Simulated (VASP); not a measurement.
Runs of VASP 6.6.1 on C. The structure is that of space group P6/mmm (No. 191), or close to it. The cells are those of the table. 

```csv
level,cell,gap on the mesh (eV),work function (eV)
PBE+D3(BJ),"a = 2.515, b = 2.515, c = 26.002 Å, angles 90.0, 90.0, 60.0°, 2 atoms",none,(a)
PBE+D3(BJ),"a = 2.564, b = 2.564, c = 26.002 Å, angles 90.0, 90.0, 60.0°, 2 atoms",none,4.56
PBE+D3(BJ),"a = 2.638, b = 2.638, c = 26.002 Å, angles 90.0, 90.0, 60.0°, 2 atoms",none,-
r2SCAN,"a = 2.466, b = 2.466, c = 26.002 Å, angles 90.0, 90.0, 60.0°, 2 atoms",none,-
PBE+D3(BJ),"a = 2.416, b = 2.416, c = 26.002 Å, angles 90.0, 90.0, 60.0°, 2 atoms",none,-
PBE+D3(BJ),"a = 2.367, b = 2.367, c = 26.002 Å, angles 90.0, 90.0, 60.0°, 2 atoms",none,-
```

Alike in all rows: task single point; potentials or basis VASP PAW PBE potentials, release 64 (C); no spin polarisation; k mesh 21 × 21 × 1; cutoff (eV) 520; smearing gaussian 0.1 eV.

Question: Fill in the values left out.

Answer: (a) 4.41.

A gap of «none» marks levels without a gap at the run's occupations.

Wall-clock times with 2 atoms in the input: PBE+D3(BJ) single point (5 runs), 2.1 to 3.5 min each; r2SCAN single point, 22 min. They ran on one MPI rank of Intel Xeon Platinum 8259CL (Skylake/Cascade Lake). The times give a sense of scale, and aren't a controlled comparison. The hosts were shared, so the times are rough.
